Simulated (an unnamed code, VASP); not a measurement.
**Ag in VASP and in the unnamed code**

Contents of INCAR:

```
PREC = Accurate
ENCUT = 400
EDIFF = 1E-6
ISMEAR = 1
SIGMA = 0.1
LREAL = False
LASPH = True
NELM = 120
ALGO = Normal
ISIF = 2
LWAVE = False
LCHARG = False
LDIPOL = True
IDIPOL = 3
DIPOL = 0.5 0.5 0.643
GGA = PE
NBANDS = 42
GGA_COMPAT = False
NELMDL = -8
```

Contents of KPOINTS:

```
regular mesh
0
Gamma
  15 15 1
```

Contents of POSCAR:

```
Ag
1.0
    3.0028735721      0.0000000291      0.0000000000
   -1.5014368113      2.6005647833      0.0000000000
    0.0000000000      0.0000000000     33.2693273396
Ag
6
Direct
    0.6666666667      0.3333333333      0.4663443824
    0.3333333333      0.6666666667      0.5377902461
    0.0000000000      0.0000000000      0.6083888733
    0.6666666667      0.3333333333      0.6788030314
    0.3333333333      0.6666666667      0.7491282200
    0.0000000000      0.0000000000      0.8192112388
```

Input for the unnamed code:

```yaml
crystal:
  lattice:
    - [3.0028735721, 2.91e-08, 0.0]
    - [-1.5014368113, 2.6005647833, 0.0]
    - [0.0, 0.0, 33.2693273396]
  atoms:
    - { symbol: Ag, position: [0.6666666667, 0.3333333333, 0.4663443824] }
    - { symbol: Ag, position: [0.3333333333, 0.6666666667, 0.5377902461] }
    - { symbol: Ag, position: [0.0, 0.0, 0.6083888733] }
    - { symbol: Ag, position: [0.6666666667, 0.3333333333, 0.6788030314] }
    - { symbol: Ag, position: [0.3333333333, 0.6666666667, 0.74912822] }
    - { symbol: Ag, position: [0.0, 0.0, 0.8192112388] }
basis:
  ecutwfc: 420
kpoints:
  mp_grid: { grid: [15, 15, 1] }
hamiltonian:
  xc: pbe
  pseudopotentials: { kind: paw, paw: { folder: soft_1 } }
scf:
  occupations: { method: methfessel_paxton, width: 0.1 }
  n_extra_bands: 10
  max_iter: 160
output:
  forces: true
  eigenvalues: true
efield:
  axis: 3
  dipole_correction: true
```

Alike in both runs: task single point; functional PBE; k mesh 15 × 15 × 1; occupations methfessel-paxton of order 1, width 0.1 eV; no spin polarisation.

|  | VASP | unnamed code |
| --- | --- | --- |
| version | VASP 6.6.1 | unnamed code |
| potentials or method | VASP PAW PBE potentials, release 64 (Ag) | scalar-relativistic, plane waves, PAW |
| plane-wave cutoff (eV) | 400 | 420 |
| valence electrons in the cell | 66 | 114 |

```tsv
	VASP	unnamed code	unnamed code less VASP
gap on the k mesh at the Fermi level (eV)	none	none	-
rms of the force components (eV/Å)	0.034	0.034	-0.0002
```

Atom by atom the forces differ by 0.001 eV/Å (rms over components). A gap of «none» marks a metal or a gap that the smearing closes. VASP's potentials hold 66 valence electrons a cell and the unnamed code's 114, so a difference there can come from the potentials and not from the codes.

How long it took:

|  | VASP | unnamed code |
| --- | --- | --- |
| wall time | not given | 10 s |
| run on | 1 core | 4 threads |
| processor | Intel Xeon 8259CL | Arm Neoverse V2 |
| launch command | `mpirun -np 1 vasp_std > vasp.out` | `dft run input.yaml --threads 4 --pin off --max-ram 10240MiB --backend cpu --events-out ev --progress --plain --runs-dir out` |

Each run was timed once on a shared host, so it is rough. A time includes anything else that the run computed. The unnamed code was a development build.
